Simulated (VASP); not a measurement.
# ZnNi (Pm-3m) in VASP: further runs

Runs on ZnNi. Level: LDA. Tasks: single point.

Everything below comes from runs of VASP 6.6.1. Logs are shortened: lines on timing, memory, paths and dates and some standing lists are left out, and cuts for length are marked.

**1. The cell of the first run**

The structure is cubic, space group Pm-3m (No. 221). The conventional cell has a = 2.908 Å, b = 2.908 Å, c = 2.908 Å, α = 90.00°, β = 90.00°, γ = 90.00°. Within 3.3 Å of Zn (site symmetry m-3m) lie 8 Ni at 2.52 Å and 6 Zn at 2.91 Å. Ni (site symmetry m-3m) has 8 Zn at 2.52 Å and 6 Ni at 2.91 Å within 3.3 Å.

**2. Single point, LDA**

The input, INCAR:

```
SYSTEM = ZnNi
PREC = Accurate ; ENCUT = 600
EDIFF = 1E-6 ; ISMEAR = 0
SIGMA = 0.05 ; LREAL = .FALSE.
LASPH = .TRUE. ; NELM = 120
ALGO = Normal ; ISIF = 2
LWAVE = .FALSE. ; LCHARG = .FALSE.
NBANDS = 18 ; GGA_COMPAT = .FALSE.
```

The input, KPOINTS:

```
Automatic mesh
0
G
  12 12 12
  0 0 0
```

The input, POSCAR:

```
ZnNi
1.0
    2.9082996487      0.0000000000      0.0000000000
    0.0000000000      2.9082996487      0.0000000000
    0.0000000000      0.0000000000      2.9082996487
Zn Ni
1 1
Direct
    0.5000000000      0.5000000000      0.5000000000
    0.0000000000      0.0000000000      0.0000000000
```

Potentials or basis: VASP PAW LDA potentials, release 64 (Zn, Ni).

On the command line:

```sh
cat potpaw_LDA.64/Zn/POTCAR potpaw_LDA.64/Ni/POTCAR > POTCAR
mpirun -np 1 vasp_std > vasp.out
```

OUTCAR:

```text
SYSTEM = ZnNi
   PREC = Accurate
   ENCUT = 600
   EDIFF = 1E-6
   ISMEAR = 0
   LREAL = .FALSE.
   LASPH = .TRUE.
   NELM = 120
   ISIF = 2

 ion  position               nearest neighbor table
   1  0.500  0.500  0.500-   2 2.52   2 2.52   2 2.52   2 2.52   2 2.52   2 2.52   2 2.52   2 2.52

   2  0.000  0.000  0.000-   1 2.52   1 2.52   1 2.52   1 2.52   1 2.52   1 2.52   1 2.52   1 2.52

  LATTYP: Found a simple cubic cell.
 ALAT       =     2.9082996487

  Lattice vectors:

 A1 = (   2.9082996487,   0.0000000000,   0.0000000000)
 A2 = (   0.0000000000,   2.9082996487,   0.0000000000)
 A3 = (   0.0000000000,   0.0000000000,   2.9082996487)

Analysis of symmetry for initial positions (statically):
=====================================================================
 Subroutine PRICEL returns:
 Original cell was already a primitive cell.

 Routine SETGRP: Setting up the symmetry group for a
 simple cubic supercell.

 Subroutine GETGRP returns: Found 48 space group operations
 (whereof 48 operations were pure point group operations)
 out of a pool of 48 trial point group operations.

The static configuration has the point symmetry O_h .

Analysis of symmetry for dynamics (positions and initial velocities):
=====================================================================
 Subroutine PRICEL returns:
 Original cell was already a primitive cell.

 Routine SETGRP: Setting up the symmetry group for a
 simple cubic supercell.

 Subroutine GETGRP returns: Found 48 space group operations
 (whereof 48 operations were pure point group operations)
 out of a pool of 48 trial point group operations.

The dynamic configuration has the point symmetry O_h .

 Subroutine INISYM returns: Found 48 space group operations
 (whereof 48 operations are pure point group operations),
 and found     1 'primitive' translations

----------------------------------------------------------------------------------------

                                     Primitive cell

  volume of cell :      24.5990

  direct lattice vectors                    reciprocal lattice vectors
     2.908299649  0.000000000  0.000000000     0.343843524  0.000000000  0.000000000
     0.000000000  2.908299649  0.000000000     0.000000000  0.343843524  0.000000000
     0.000000000  0.000000000  2.908299649     0.000000000  0.000000000  0.343843524

  length of vectors
     2.908299649  2.908299649  2.908299649     0.343843524  0.343843524  0.343843524

  position of ions in fractional coordinates (direct lattice)
     0.500000000  0.500000000  0.500000000
     0.000000000  0.000000000  0.000000000

  ion indices of the primitive-cell ions
   primitive index   ion index
                 1           1
                 2           2

----------------------------------------------------------------------------------------

 KPOINTS: Automatic mesh

Automatic generation of k-mesh.
 Grid dimensions read from file:
 generate k-points for:   12   12   12

 Generating k-lattice:

  Cartesian coordinates                     Fractional coordinates (reciprocal lattice)
     0.028653627  0.000000000  0.000000000     0.083333333  0.000000000  0.000000000
     0.000000000  0.028653627  0.000000000     0.000000000  0.083333333  0.000000000
     0.000000000  0.000000000  0.028653627     0.000000000  0.000000000  0.083333333

  Length of vectors
     0.028653627  0.028653627  0.028653627

  Shift w.r.t. Gamma in fractional coordinates (k-lattice)
     0.000000000  0.000000000  0.000000000

 Subroutine IBZKPT returns following result:
 ===========================================

 Found     84 irreducible k-points:

 Following reciprocal coordinates:
            Coordinates               Weight
  0.000000  0.000000  0.000000      1.000000
  0.083333  0.000000  0.000000      6.000000
  0.166667  0.000000  0.000000      6.000000
  0.250000  0.000000  0.000000      6.000000
  0.333333  0.000000  0.000000      6.000000
  0.416667  0.000000  0.000000      6.000000
[... 16 lines left out ...]
  0.333333  0.333333  0.000000     12.000000
  0.416667  0.333333  0.000000     24.000000
 [... further k-points ...]
   k-points           NKPTS =     84   k-points in BZ     NKDIM =     84   number of bands    NBANDS=     18
   number of dos      NEDOS =    301   number of ions     NIONS =      2
   total plane-waves  NPLWV =  13824
   dimension x,y,z NGX =    24 NGY =   24 NGZ =   24
   dimension x,y,z NGXF=    48 NGYF=   48 NGZF=   48
   ions per type =               1   1
   NGX,Y,Z   is equivalent  to a cutoff of  13.72, 13.72, 13.72 a.u.
   NGXF,Y,Z  is equivalent  to a cutoff of  27.44, 27.44, 27.44 a.u.
 SYSTEM =  ZnNi
   PREC   = accura    normal or accurate (medium, high low for compatibility)
   ISTART =      0    job   : 0-new  1-cont  2-samecut
   ICHARG =      2    charge: 1-file 2-atom 10-const
   ISPIN  =      1    spin polarized calculation?
   LNONCOLLINEAR =      F non collinear calculations
   LSORBIT =      F    spin-orbit coupling
   LASPH  =      T    aspherical Exc in radial PAW
   ENCUT  =  600.0 eV  44.10 Ry    6.64 a.u.   5.81  5.81  5.81*2*pi/ulx,y,z
   NELM   =    120;   NELMIN=  2; NELMDL= -5     # of ELM steps
   EDIFF  = 0.1E-05   stopping-criterion for ELM
   LREAL  =      F    real-space projection
   EDIFFG = 0.1E-04   stopping-criterion for IOM
   NSW    =      0    number of steps for IOM
   IBRION =     -1    ionic relax: 0-MD 1-quasi-New 2-CG
   NFREE  =      0    steps in history (QN), initial steepest desc. (CG)
   ISIF   =      2    stress and relaxation
   ISYM   =      2    0-nonsym 1-usesym 2-fastsym
   POTIM  = 0.5000    time-step for ionic-motion
   TEBEG  =    0.0;   TEEND  =   0.0 temperature during run
   PSTRESS=    0.0 pullay stress
   NELECT =      22.0000    total number of electrons
   NUPDOWN=      -1.0000    fix difference up-down
   EMIN   =  10.00;   EMAX   =-10.00  energy-range for DOS
   EFERMI =   0.00;   METHOD = LEGACY
   ISMEAR =     0;   SIGMA  =   0.05  broadening in eV -4-tet -1-fermi 0-gaus
   EFERMI_NEDOS =   21; number of points for ismear=-14 and -15
   IALGO  =     38    algorithm
   IMIX   =      4    mixing-type and parameters
     AMIX     =   0.40;   BMIX     =  1.00
     AMIX_MAG =   1.60;   BMIX_MAG =  1.00
  volume/ion in A,a.u.               =      12.30        83.00
  Fermi-wavevector in a.u.,A,eV,Ry     =   1.577284  2.980635 33.848913  2.487825
  Thomas-Fermi vector in A             =   2.677989
   LORBIT       =      0    0 simple, 1 ext, 2 COOP (PROOUT), +10 PAW based schemes
   GGA     = CA    functional components
   LHFCALC =     F    Hartree Fock is set to
   AEXX    =    0.0000 exact exchange contribution
   IVDW    =     0    specifies the selected vdW correction
   LEPSILON=     F    determine dielectric tensor
   LRPA    =     F    only Hartree local field effects (RPA)
 non-spin polarized calculation
 Gauss-broadening in eV      SIGMA  =   0.05
  energy-cutoff  :      600.00
  volume of cell :       24.60
 maximum number of plane-waves:       840
 NGX is ok and might be reduce to    24

 number of electron      21.9999998 magnetization

 Free energy of the ion-electron system (eV)
  ---------------------------------------------------
  ext. energy  EPLUGINS =         0.00000000
  ---------------------------------------------------
  free energy    TOTEN  =        -8.90902972 eV

  energy without entropy =       -8.90781987  energy(sigma->0) =       -8.90842480

 E-fermi :   5.6506     XC(G=0): -12.9678

 val. band max:        5.6366030751   @ k =   0.4167   0.0000   0.0000
 cond. band min:       5.6585325677   @ k =   0.5000   0.2500   0.1667
 fundamental gap:      0.0219294926
 Fermi energy:         5.6505879895

 k-point     1 :       0.0000    0.0000    0.0000
  band No.  band energies     occupation
      1      -4.2695      2.00000
      2      -1.9225      2.00000
      3      -1.9225      2.00000
      4      -1.1880      2.00000
      5      -1.1880      2.00000
      6      -1.1880      2.00000
[... 10 lines left out ...]
     17      19.6502      0.00000
     18      30.0440      0.00000

 k-point     2 :       0.0833    0.0000    0.0000
  band No.  band energies     occupation
      1      -4.1400      2.00000
      2      -1.9079      2.00000
      3      -1.8932      2.00000
      4      -1.2001      2.00000
      5      -1.2001      2.00000
      6      -1.1827      2.00000
[... 10 lines left out ...]
     17      20.4206      0.00000
     18      28.7904      0.00000

 k-point     3 :       0.1667    0.0000    0.0000
  band No.  band energies     occupation
      1      -3.7587      2.00000
      2      -1.8674      2.00000
      3      -1.8072      2.00000
      4      -1.2332      2.00000
      5      -1.2332      2.00000
      6      -1.1680      2.00000
[... 10 lines left out ...]
     17      22.9263      0.00000
     18      26.8627      0.00000

 k-point     4 :       0.2500    0.0000    0.0000
  band No.  band energies     occupation
      1      -3.1576      2.00000
      2      -1.8114      2.00000
      3      -1.6591      2.00000
      4      -1.2780      2.00000
      5      -1.2780      2.00000
      6      -1.1479      2.00000
[... 375 lines left out ...]
      4      -1.3176      2.00000
      5      -1.2911      2.00000
      6       1.2104      2.00000
[... 10 lines left out ...]
     17      21.1655      0.00000
     18      22.1076      0.00000

 k-point    23 :       0.3333    0.3333    0.0000
  band No.  band energies     occupation
      1      -1.9593      2.00000
      2      -1.7743      2.00000
      3      -1.3892      2.00000
      4      -1.3365      2.00000
      5      -1.2136      2.00000
      6       0.0505      2.00000
[... 10 lines left out ...]
     17      23.3103      0.00000
     18      23.4091      0.00000

 k-point    24 :       0.4167    0.3333    0.0000
  band No.  band energies     occupation
      1      -1.9696      2.00000
      2      -1.7845      2.00000
      3      -1.4216      2.00000
      4      -1.3687      2.00000
      5      -1.1157      2.00000
      6       0.8993      2.00000
[... 10 lines left out ...]
     17      22.3119      0.00000
     18      22.7144      0.00000

 [... further k-points ...]

------------------------ aborting loop because EDIFF is reached ----------------------------------------

  FORCE on cell =-STRESS in cart. coord.  units (eV):
  Direction    XX          YY          ZZ          XY          YZ          ZX
  --------------------------------------------------------------------------------------
  -------------------------------------------------------------------------------------
  Total       -2.3423382     -2.3423382     -2.3423382      0.0000000      0.0000000      0.0000000
  in kB     -152.5607210   -152.5607210   -152.5607210      0.0000000      0.0000000      0.0000000
  external PRESSURE =    -152.5607210 kB  Pullay stress =       0.0000000 kB

 VOLUME and BASIS-vectors are now :
 -----------------------------------------------------------------------------
  energy-cutoff  :      600.00
  volume of cell :       24.60
      direct lattice vectors                 reciprocal lattice vectors
     2.908299649  0.000000000  0.000000000     0.343843524  0.000000000  0.000000000
     0.000000000  2.908299649  0.000000000     0.000000000  0.343843524  0.000000000
     0.000000000  0.000000000  2.908299649     0.000000000  0.000000000  0.343843524

 POSITION                                       TOTAL-FORCE (eV/Angst)
 -----------------------------------------------------------------------------------
      1.45415      1.45415      1.45415         0.000000      0.000000      0.000000
      0.00000      0.00000      0.00000         0.000000      0.000000      0.000000
 -----------------------------------------------------------------------------------
    total drift:                                0.000000      0.000000     -0.000000

  FREE ENERGIE OF THE ION-ELECTRON SYSTEM (eV)
  ---------------------------------------------------
  free  energy   TOTEN  =        -8.9090297239 eV

  energy  without entropy=       -8.9078198696  energy(sigma->0) =       -8.90842480
```

It took 29 s on 1 thread of Intel Xeon 8481C, shared host; peak memory 0.16 GiB.

Results:

- Free energy: -8.9090 eV
- Pressure: -15.3 GPa
- Band gap on the k mesh: zero (bands 11 and 12 overlap by 5.04 eV)

Caveat: the cell stands under tension. Spin polarisation is off, so any magnetic state and its effect on volume and gap are missing.

**3. Single point, LDA, collinear spin, ferromagnetic start**

The input, INCAR:

```
PREC = Accurate
ENCUT = 600
EDIFF = 1E-6
ISMEAR = 0
SIGMA = 0.05
LREAL = False
LASPH = True
NELM = 200
ALGO = Normal
ISIF = 2
LWAVE = False
LCHARG = False
ISPIN = 2
MAGMOM = 0 0.8
LORBIT = 11
LMAXMIX = 4
NBANDS = 22
GGA_COMPAT = False
```

The input, KPOINTS:

```
Automatic mesh
0
Gamma
  12 12 12
```

POSCAR is that of step 2.

Potentials or basis: VASP PAW LDA potentials, release 64 (Zn, Ni).

On the command line:

```sh
cat potpaw_LDA.64/Zn/POTCAR potpaw_LDA.64/Ni/POTCAR > POTCAR
mpirun -np 1 vasp_std > vasp.out
```

Run time: 46 s. Hardware: 1 thread of Intel Xeon 8481C, shared host; peak memory 0.2 GiB.

The run converged. Its results:

```
Free energy                                           : -8.9090 eV
Pressure                                              : -15.1 GPa
Band gap on the k mesh                                : zero (filled and empty bands overlap)
Net moment                                            : 0.00 μB per cell
Valence electrons inside the program's atomic spheres : Zn 10.89; Ni 9.26
```

Levels at points of the mesh, in eV from the Fermi level:
Spin up:
| k point | band 7 | band 8 | band 9 | band 10 | band 11 | band 12 | band 13 | band 14 | band 15 | band 16 |
| --- | --- | --- | --- | --- | --- | --- | --- | --- | --- | --- |
| (0.00, 0.00, 0.00) | -2.12 | -2.12 | -0.91 | -0.91 | -0.91 | 7.07 | 7.07 | 7.07 | 12.61 | 12.61 |
| (0.50, 0.00, 0.00) | -4.70 | -2.22 | -1.65 | -1.65 | -0.98 | -0.17 | 12.79 | 12.79 | 13.68 | 13.68 |
| (0.50, 0.50, 0.00) | -1.90 | -1.29 | -1.29 | -1.15 | -1.15 | -0.62 | 3.27 | 3.66 | 14.62 | 16.54 |
| (0.50, 0.50, 0.50) | -3.11 | -3.11 | -0.60 | -0.60 | 4.41 | 5.35 | 5.35 | 5.35 | 5.84 | 5.84 |
Spin down:
```tsv
k point	band 7	band 8	band 9	band 10	band 11	band 12	band 13	band 14	band 15	band 16
(0.00, 0.00, 0.00)	-2.12	-2.12	-0.91	-0.91	-0.91	7.07	7.07	7.07	12.61	12.61
(0.50, 0.00, 0.00)	-4.70	-2.22	-1.65	-1.65	-0.98	-0.17	12.79	12.79	13.68	13.68
(0.50, 0.50, 0.00)	-1.90	-1.29	-1.29	-1.15	-1.15	-0.62	3.27	3.66	14.62	16.54
(0.50, 0.50, 0.50)	-3.11	-3.11	-0.59	-0.59	4.41	5.35	5.35	5.35	5.84	5.84
```

Caveat: the cell stands under tension; the moments typed at the start vanished in this run.

The gap in the log of VASP goes by the Fermi energy; the results here count the filled bands.